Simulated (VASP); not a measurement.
# RbBr (I4/mmm) in VASP: a series of runs

Runs on RbBr. Level: PBEsol. Tasks: electric field gradients.

Program: VASP 6.6.1. These are calculated values, not measurements. Logs are shortened: lines on timing, memory, paths and dates and some standing lists are left out, and cuts for length are marked.

### 1 The cell of the first run

Symmetry: I4/mmm, No. 139, tetragonal system. The conventional cell has a = 4.799 Å, b = 4.799 Å, c = 6.855 Å, α = 90.00°, β = 90.00°, γ = 90.00°. Within 4.5 Å of Rb (site symmetry 4/mmm) lie 6 Br at 3.39 to 3.43 Å. Within 4.5 Å of Br (site symmetry 4/mmm) lie 6 Rb at 3.39 to 3.43 Å.

### 2 Electric field gradients, PBEsol (equal xx and yy strain of -1 %)

File INCAR:

```
PREC = Accurate
ENCUT = 520
EDIFF = 1E-8
ISMEAR = -1
SIGMA = 0.03
LREAL = False
LASPH = True
NELM = 80
ALGO = Normal
ISIF = 2
LWAVE = False
LCHARG = False
GGA = PS
LEFG = True
NBANDS = 15
```

File KPOINTS:

```
Automatic mesh
0
Gamma
  7 7 7
```

File POSCAR:

```
RbBr
1.0
    0.0000000000      3.3932250000      3.4275000000
    3.3932250000      0.0000000000      3.4275000000
    3.3932250000      3.3932250000      0.0000000000
Rb Br
1 1
Direct
    0.0000000000      0.0000000000      0.0000000000
    0.5000000000      0.5000000000      0.5000000000
```

Potentials or basis: VASP PAW PBE potentials, release 64 (Rb_sv, Br).

Command:

```console
> cat potpaw_PBE.64/Rb_sv/POTCAR potpaw_PBE.64/Br/POTCAR > POTCAR
> mpirun -np 1 vasp_std > vasp.out
```

OUTCAR:

```text
PREC = Accurate
   ENCUT = 520
   EDIFF = 1E-8
   ISMEAR = -1
   LREAL = False
   LASPH = True
   NELM = 80
   ISIF = 2
   GGA = PS

 ion  position               nearest neighbor table
   1  0.000  0.000  0.000-   2 3.39   2 3.39   2 3.39   2 3.39   2 3.43   2 3.43
   2  0.500  0.500  0.500-   1 3.39   1 3.39   1 3.39   1 3.39   1 3.43   1 3.43

  LATTYP: Found a body centered tetragonal cell.
 ALAT       =     4.7987448152
 C/A-ratio  =     1.4284985479

  Lattice vectors:

 A1 = (  -3.3932250000,   0.0000000000,   3.4275000000)
 A2 = (   3.3932250000,   0.0000000000,   3.4275000000)
 A3 = (   0.0000000000,   3.3932250000,  -3.4275000000)

Analysis of symmetry for initial positions (statically):
=====================================================================
 Subroutine PRICEL returns:
 Original cell was already a primitive cell.

 Routine SETGRP: Setting up the symmetry group for a
 body centered tetragonal supercell.

 Subroutine GETGRP returns: Found 16 space group operations
 (whereof 16 operations were pure point group operations)
 out of a pool of 16 trial point group operations.

The static configuration has the point symmetry D_4h.

Analysis of symmetry for dynamics (positions and initial velocities):
=====================================================================
 Subroutine PRICEL returns:
 Original cell was already a primitive cell.

 Routine SETGRP: Setting up the symmetry group for a
 body centered tetragonal supercell.

 Subroutine GETGRP returns: Found 16 space group operations
 (whereof 16 operations were pure point group operations)
 out of a pool of 16 trial point group operations.

The dynamic configuration has the point symmetry D_4h.

 Subroutine INISYM returns: Found 16 space group operations
 (whereof 16 operations are pure point group operations),
 and found     1 'primitive' translations

----------------------------------------------------------------------------------------

                                     Primitive cell

  volume of cell :      78.9283

  direct lattice vectors                    reciprocal lattice vectors
     0.000000000  3.393225000  3.427500000    -0.147352445  0.147352445  0.145878920
     3.393225000  0.000000000  3.427500000     0.147352445 -0.147352445  0.145878920
     3.393225000  3.393225000  0.000000000     0.147352445  0.147352445 -0.145878920

  length of vectors
     4.823041794  4.823041794  4.798744815     0.254374027  0.254374027  0.254374027

  position of ions in fractional coordinates (direct lattice)
     0.000000000  0.000000000  0.000000000
     0.500000000  0.500000000  0.500000000

  ion indices of the primitive-cell ions
   primitive index   ion index
                 1           1
                 2           2

----------------------------------------------------------------------------------------

 KPOINTS: Automatic mesh

Automatic generation of k-mesh.
 Grid dimensions read from file:
 generate k-points for:    7    7    7

 Generating k-lattice:

  Cartesian coordinates                     Fractional coordinates (reciprocal lattice)
    -0.021050349  0.021050349  0.020839846     0.142857143  0.000000000  0.000000000
     0.021050349 -0.021050349  0.020839846     0.000000000  0.142857143  0.000000000
     0.021050349  0.021050349 -0.020839846     0.000000000  0.000000000  0.142857143

  Length of vectors
     0.036339147  0.036339147  0.036339147

  Shift w.r.t. Gamma in fractional coordinates (k-lattice)
     0.000000000  0.000000000  0.000000000

 Subroutine IBZKPT returns following result:
 ===========================================

 Found     40 irreducible k-points:

 Following reciprocal coordinates:
            Coordinates               Weight
  0.000000  0.000000  0.000000      1.000000
  0.142857 -0.000000  0.000000      8.000000
  0.285714 -0.000000  0.000000      8.000000
  0.428571 -0.000000  0.000000      8.000000
  0.142857  0.142857  0.000000      2.000000
  0.285714  0.142857  0.000000      8.000000
[... 16 lines left out ...]
  0.428571  0.285714  0.142857      8.000000
 -0.428571  0.285714  0.142857     16.000000
 [... further k-points ...]
   k-points           NKPTS =     40   k-points in BZ     NKDIM =     40   number of bands    NBANDS=     15
   number of dos      NEDOS =    301   number of ions     NIONS =      2
   total plane-waves  NPLWV =  46656
   dimension x,y,z NGX =    36 NGY =   36 NGZ =   36
   dimension x,y,z NGXF=    72 NGYF=   72 NGZF=   72
   ions per type =               1   1
   NGX,Y,Z   is equivalent  to a cutoff of  12.41, 12.41, 12.47 a.u.
   NGXF,Y,Z  is equivalent  to a cutoff of  24.82, 24.82, 24.94 a.u.
 SYSTEM =  unknown system
   PREC   = accura    normal or accurate (medium, high low for compatibility)
   ISTART =      0    job   : 0-new  1-cont  2-samecut
   ICHARG =      2    charge: 1-file 2-atom 10-const
   ISPIN  =      1    spin polarized calculation?
   LNONCOLLINEAR =      F non collinear calculations
   LSORBIT =      F    spin-orbit coupling
   LASPH  =      T    aspherical Exc in radial PAW
   ENCUT  =  520.0 eV  38.22 Ry    6.18 a.u.   8.97  8.97  8.92*2*pi/ulx,y,z
   NELM   =     80;   NELMIN=  2; NELMDL= -5     # of ELM steps
   EDIFF  = 0.1E-07   stopping-criterion for ELM
   LREAL  =      F    real-space projection
   EDIFFG = 0.1E-06   stopping-criterion for IOM
   NSW    =      0    number of steps for IOM
   IBRION =     -1    ionic relax: 0-MD 1-quasi-New 2-CG
   NFREE  =      0    steps in history (QN), initial steepest desc. (CG)
   ISIF   =      2    stress and relaxation
   ISYM   =      2    0-nonsym 1-usesym 2-fastsym
   POTIM  = 0.5000    time-step for ionic-motion
   TEBEG  =    0.0;   TEEND  =   0.0 temperature during run
   PSTRESS=    0.0 pullay stress
   NELECT =      16.0000    total number of electrons
   NUPDOWN=      -1.0000    fix difference up-down
   EMIN   =  10.00;   EMAX   =-10.00  energy-range for DOS
   EFERMI =   0.00;   METHOD = LEGACY
   ISMEAR =    -1;   SIGMA  =   0.03  broadening in eV -4-tet -1-fermi 0-gaus
   EFERMI_NEDOS =   21; number of points for ismear=-14 and -15
   IALGO  =     38    algorithm
   IMIX   =      4    mixing-type and parameters
     AMIX     =   0.40;   BMIX     =  1.00
     AMIX_MAG =   1.60;   BMIX_MAG =  1.00
  volume/ion in A,a.u.               =      39.46       266.32
  Fermi-wavevector in a.u.,A,eV,Ry     =   0.961695  1.817340 12.583440  0.924857
  Thomas-Fermi vector in A             =   2.091089
   LORBIT       =      0    0 simple, 1 ext, 2 COOP (PROOUT), +10 PAW based schemes
   GGA     = PS    functional components
   LHFCALC =     F    Hartree Fock is set to
   AEXX    =    0.0000 exact exchange contribution
   IVDW    =     0    specifies the selected vdW correction
   LEPSILON=     F    determine dielectric tensor
   LRPA    =     F    only Hartree local field effects (RPA)
 non-spin polarized calculation
  energy-cutoff  :      520.00
  volume of cell :       78.93
 maximum number of plane-waves:      2143
   NGX = 17   NGY = 17   NGZ = 17

 number of electron      16.0000001 magnetization

 Free energy of the ion-electron system (eV)
  ---------------------------------------------------
  ext. energy  EPLUGINS =         0.00000000
  ---------------------------------------------------
  free energy    TOTEN  =        -6.35366968 eV

  energy without entropy =       -6.35366968  energy(sigma->0) =       -6.35366968

 E-fermi :  -1.1225     XC(G=0):  -7.4874

 val. band max:       -1.7665518294   @ k =   0.0000   0.0000   0.0000
 cond. band min:       2.4857328497   @ k =   0.0000   0.0000   0.0000
 fundamental gap:      4.2522846791
 Fermi energy:        -1.1224567316

 k-point     1 :       0.0000    0.0000    0.0000
  band No.  band energies     occupation
      1     -26.0852      2.00000
      2     -13.9848      2.00000
      3     -10.1758      2.00000
      4     -10.1758      2.00000
      5     -10.1731      2.00000
      6      -1.7793      2.00000
      7      -1.7666      2.00000
      8      -1.7666      2.00000
      9       2.4857      0.00000
     10       5.3881      0.00000
     11       5.4522      0.00000
     12       5.4522      0.00000
     13       6.3115      0.00000
     14       6.3636      0.00000
     15       9.0747      0.00000
[... 397 lines left out ...]
 k-point    24 :      -0.4286    0.2857    0.1429
  band No.  band energies     occupation
      1     -26.0729      2.00000
      2     -13.9881      2.00000
      3     -10.2658      2.00000
      4     -10.2448      2.00000
      5     -10.1534      2.00000
      6      -2.5296      2.00000
      7      -2.1485      2.00000
      8      -2.0792      2.00000
      9       5.0022      0.00000
     10       5.4328      0.00000
     11       6.8300      0.00000
     12       7.4116      0.00000
     13       8.0219      0.00000
     14       8.6870      0.00000
     15       9.2639      0.00000

 [... further k-points ...]
[... 5 lines left out ...]
  --------------------------------------------------------------------------------------
  -------------------------------------------------------------------------------------
  Total        0.1847730      0.1847730      0.0277216      0.0000000      0.0000000      0.0000000
  in kB        3.7507347      3.7507347      0.5627257      0.0000000      0.0000000      0.0000000
  external PRESSURE =       2.6880650 kB  Pullay stress =       0.0000000 kB

 VOLUME and BASIS-vectors are now :
 -----------------------------------------------------------------------------
  energy-cutoff  :      520.00
  volume of cell :       78.93
      direct lattice vectors                 reciprocal lattice vectors
     0.000000000  3.393225000  3.427500000    -0.147352445  0.147352445  0.145878920
     3.393225000  0.000000000  3.427500000     0.147352445 -0.147352445  0.145878920
     3.393225000  3.393225000  0.000000000     0.147352445  0.147352445 -0.145878920

 POSITION                                       TOTAL-FORCE (eV/Angst)
 -----------------------------------------------------------------------------------
      0.00000      0.00000      0.00000         0.000000      0.000000      0.000000
      3.39323      3.39323      3.42750        -0.000000     -0.000000      0.000000
 -----------------------------------------------------------------------------------
    total drift:                                0.000000      0.000000      0.000000

  FREE ENERGIE OF THE ION-ELECTRON SYSTEM (eV)
  ---------------------------------------------------
  free  energy   TOTEN  =        -6.3536696806 eV

  energy  without entropy=       -6.3536696806  energy(sigma->0) =       -6.35366968

 Electric field gradients (V/A^2)
---------------------------------------------------------------------
 ion       V_xx      V_yy      V_zz      V_xy      V_xz      V_yz
---------------------------------------------------------------------
   1      -1.626    -1.626     3.253    -0.000    -0.000    -0.000
   2      -1.240    -1.240     2.480     0.000     0.000     0.000
---------------------------------------------------------------------

 Electric field gradients after diagonalization (V/A^2)
 (convention: |V_zz| > |V_xx| > |V_yy|)
----------------------------------------------------------------------
 ion       V_xx      V_yy      V_zz     asymmetry (V_yy - V_xx)/ V_zz
----------------------------------------------------------------------
   1      -1.626    -1.626     3.253       0.000
   2      -1.240    -1.240     2.480       0.000
----------------------------------------------------------------------

           NMR quadrupolar parameters

 Cq : quadrupolar parameter    Cq=e*Q*V_zz/h
 eta: asymmetry parameters     (V_yy - V_xx)/ V_zz
 Q  : nuclear electric quadrupole moment in mb (millibarn)
----------------------------------------------------------------------
 ion       Cq(MHz)       eta       Q (mb)
----------------------------------------------------------------------
   1       0.008       0.000       1.000
   2       0.006       0.000       1.000
----------------------------------------------------------------------
```

Wall time 55 s (1 thread of Intel Xeon Platinum 8259CL at 2.50GHz (Skylake/Cascade Lake), shared host); peak memory 0.22 GiB.

Results:

```
Free energy                             : -6.3537 eV
Pressure                                : 0.3 GPa
Band gap on the k mesh                  : 4.25 eV
Largest electric field gradient by atom : Rb +3.3; Br +2.5 V/Å²
```

Stress tensor (GPa, compression positive):
```
0.38 0.00 0.00
0.00 0.38 0.00
0.00 0.00 0.06
```

Electric field gradients, principal values (V/Å²):
```
atom   least  middle  greatest (by size)
1 Rb  -1.626  -1.626               3.253
2 Br  -1.240  -1.240               2.480
```

Caveat: the cell differs from its parent crystal (equal xx and yy strain of -1 %); without QUAD_EFG the Cq values of the log hold for a quadrupole moment of 1 mb, not for the nuclei; the PAW data sets were made with another functional, which shifts forces and pressure a little.

### 3 Electric field gradients, PBEsol (zz strain of +1 %)

File INCAR:

```
SYSTEM = RbBr
PREC = Accurate
ENCUT = 520
EDIFF = 1E-8
ISMEAR = -1
SIGMA = 0.03
LREAL = .FALSE.
LASPH = .TRUE.
NELM = 60
ALGO = Normal
ISIF = 2
LWAVE = .FALSE.
LCHARG = .FALSE.
GGA = PS
LEFG = .TRUE.
NBANDS = 15
```

File KPOINTS:

```
regular mesh
0
G
  7 7 7
  0 0 0
```

File POSCAR:

```
RbBr
1.0
    0.0000000000      3.4275000000      3.4617750000
    3.4275000000      0.0000000000      3.4617750000
    3.4275000000      3.4275000000      0.0000000000
Rb Br
1 1
Direct
    0.0000000000      0.0000000000      0.0000000000
    0.5000000000      0.5000000000      0.5000000000
```

Potentials or basis: VASP PAW PBE potentials, release 64 (Rb_sv, Br).

Command:

```console
> cat potpaw_PBE.64/Rb_sv/POTCAR potpaw_PBE.64/Br/POTCAR > POTCAR
> mpirun -np 1 vasp_std > vasp.out
```

OUTCAR:

```text
SYSTEM = RbBr
   PREC = Accurate
   ENCUT = 520
   EDIFF = 1E-8
   ISMEAR = -1
   LREAL = .FALSE.
   LASPH = .TRUE.
   NELM = 60
   ISIF = 2
   GGA = PS

 ion  position               nearest neighbor table
   1  0.000  0.000  0.000-   2 3.43   2 3.43   2 3.43   2 3.43   2 3.46   2 3.46
   2  0.500  0.500  0.500-   1 3.43   1 3.43   1 3.43   1 3.43   1 3.46   1 3.46

  LATTYP: Found a body centered tetragonal cell.
 ALAT       =     4.8472169850
 C/A-ratio  =     1.4283556980

  Lattice vectors:

[... 645 lines left out ...]
  ---------------------------------------------------
  free  energy   TOTEN  =        -6.3544864010 eV

  energy  without entropy=       -6.3544864010  energy(sigma->0) =       -6.35448640

 Electric field gradients (V/A^2)
---------------------------------------------------------------------
 ion       V_xx      V_yy      V_zz      V_xy      V_xz      V_yz
---------------------------------------------------------------------
   1      -1.514    -1.514     3.028    -0.000    -0.000    -0.000
   2      -1.053    -1.053     2.107    -0.000    -0.000    -0.000
---------------------------------------------------------------------

 Electric field gradients after diagonalization (V/A^2)
 (convention: |V_zz| > |V_xx| > |V_yy|)
----------------------------------------------------------------------
 ion       V_xx      V_yy      V_zz     asymmetry (V_yy - V_xx)/ V_zz
----------------------------------------------------------------------
   1      -1.514    -1.514     3.028       0.000
   2      -1.054    -1.053     2.107       0.000
----------------------------------------------------------------------

           NMR quadrupolar parameters

 Cq : quadrupolar parameter    Cq=e*Q*V_zz/h
 eta: asymmetry parameters     (V_yy - V_xx)/ V_zz
 Q  : nuclear electric quadrupole moment in mb (millibarn)
----------------------------------------------------------------------
 ion       Cq(MHz)       eta       Q (mb)
----------------------------------------------------------------------
   1       0.007       0.000       1.000
   2       0.005       0.000       1.000
----------------------------------------------------------------------
```

Run time: 60 s. Hardware: 1 thread of Intel Xeon Platinum 8259CL at 2.50GHz (Skylake/Cascade Lake), shared host; peak memory 0.23 GiB.

What came out:

```yaml
Free_energy: -6.3545 eV
Pressure: -0.2 GPa
Band_gap_on_the_k_mesh: 4.18 eV
Largest_electric_field_gradient_by_atom: Rb +3.0; Br +2.1 V/Å²
```

Stress tensor (GPa, compression positive):
```
-0.07  0.00  0.00
 0.00 -0.07  0.00
 0.00  0.00 -0.33
```

Electric field gradients, principal values (V/Å²):
| atom | least | middle | greatest (by size) |
| --- | --- | --- | --- |
| 1 Rb | -1.514 | -1.514 | 3.028 |
| 2 Br | -1.053 | -1.054 | 2.107 |

Caveat: the cell differs from its parent crystal (zz strain of +1 %); without QUAD_EFG the Cq values of the log hold for a quadrupole moment of 1 mb, not for the nuclei; the PAW data sets were made with another functional, which shifts forces and pressure a little. A k mesh can miss the band edges.

[end of part 1 of 3]
